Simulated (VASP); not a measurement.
InP: single point with PBE

InP:

```
In P
1.0
     0.00000    2.93050    2.93050
     2.93050    0.00000    2.93050
     2.93050    2.93050    0.00000
In P
1 1
Direct
  0.00376 0.00189 0.99303
  0.23607 0.24301 0.27583
```

```json
{
  "Program": "VASP 6.6.1",
  "Task": "single point",
  "Functional": "PBE",
  "Potentials or basis": "VASP PAW PBE potentials, release 64 (In_d, P)",
  "Cutoff": "500 eV",
  "k mesh": "3 × 3 × 3",
  "Occupations": "methfessel-paxton, width 0.1 eV",
  "Spin": "no spin polarisation",
  "Dipole correction": "no",
  "Further INCAR settings": "ALGO = Normal; EDIFF = 1e-06; NBANDS = 16"
}
```

* Pressure: 4.5 GPa
* Largest force: 1.142 eV/Å
* Band gap on the k mesh: 0.54 eV, direct

Forces in eV/Å, atoms in the order of the input:
```
In   0.687  0.533 -0.740
P   -0.687 -0.533  0.740
```

Stress tensor (GPa, compression positive):
```
 4.50  2.33 -1.60
 2.33  4.58 -2.15
-1.60 -2.15  4.47
```

Levels at points of the mesh, in eV from the valence-band top:
```tsv
k point	band 6	band 7	band 8	band 9	band 10	band 11	band 12	band 13
(0.00, 0.00, 0.00)	-11.67	-0.41	-0.06	0.00	0.54	3.77	3.80	4.06
```

It took 7.7 s on 1 thread of Intel(R) Xeon(R) 6975P-C (Granite Rapids), on a shared host, peak memory 0.16 GiB.

Caveat: the k points lie up to 0.62 Å⁻¹ apart; spin-orbit coupling is left out, which moves the levels of the heavy elements; forces of over 1 eV/Å act on the atoms, so gaps and moduli don't describe the material at rest. A hybrid or GW would open this gap; PBE tends to underestimate it.
